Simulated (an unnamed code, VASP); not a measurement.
# Si2W in VASP and in the unnamed code

```
Si W
1.0
    -1.60533    1.60533    3.91091
     1.60533   -1.60533    3.91091
     1.60533    1.60533   -3.91091
Si W
2 1
Direct
  0.33503 0.33503 0.00000
  0.66497 0.66497 0.00000
  0.00000 0.00000 0.00000
```

Change from the starting cell: volume scaled by 1, crystal datasets.

Alike in both runs: task electric field gradients; functional LDA; k mesh 16 × 16 × 16; occupations fermi-dirac, width 0.05 eV; no spin polarisation.

|  | VASP | unnamed code |
| --- | --- | --- |
| version | VASP 6.6.1 | unnamed code |
| potentials or method | VASP PAW LDA potentials, release 64 (Si, W_sv), cutoff 520 eV | all-electron PAW with datasets made for the crystal, scalar-relativistic |

The unnamed code gave:

- pressure (GPa): -5.1
- rms of the force components (eV/Å): 0.002
- size of Vzz on the site where it differs most (V/Å²): 168.8

**Question.** Estimate VASP's values.

**Answer.** Pressure (GPa): -4.3; rms of the force components (eV/Å): 0.006; size of Vzz on the site where it differs most (V/Å²): 144.7.

LDA's correlation is that of Perdew and Zunger in VASP and of Perdew and Wang (1992) in the unnamed code. Atom by atom the forces differ by 0.007 eV/Å (rms over components). The unnamed code ran all-electron here, and VASP with PAW potentials.

Neither program's run includes spin-orbit coupling.

Run times:

|  | VASP | unnamed code |
| --- | --- | --- |
| wall time | not given | 45 s |
| run on | 1 core | 1 thread |
| processor | Intel Xeon 6975P-C (Granite Rapids) | Arm Neoverse V2 |
| launch command | `mpirun -np 1 vasp_std > vasp.out` | `dft run input.yaml --threads 1 --pin off --max-ram 3072MiB --backend cpu --events-out ev --progress --plain --runs-dir out` |

Each time is that of a single run on a shared host, so it is rough. A run may also have computed things that aren't shown. The unnamed code was a development build. These times show the scale of the cost.
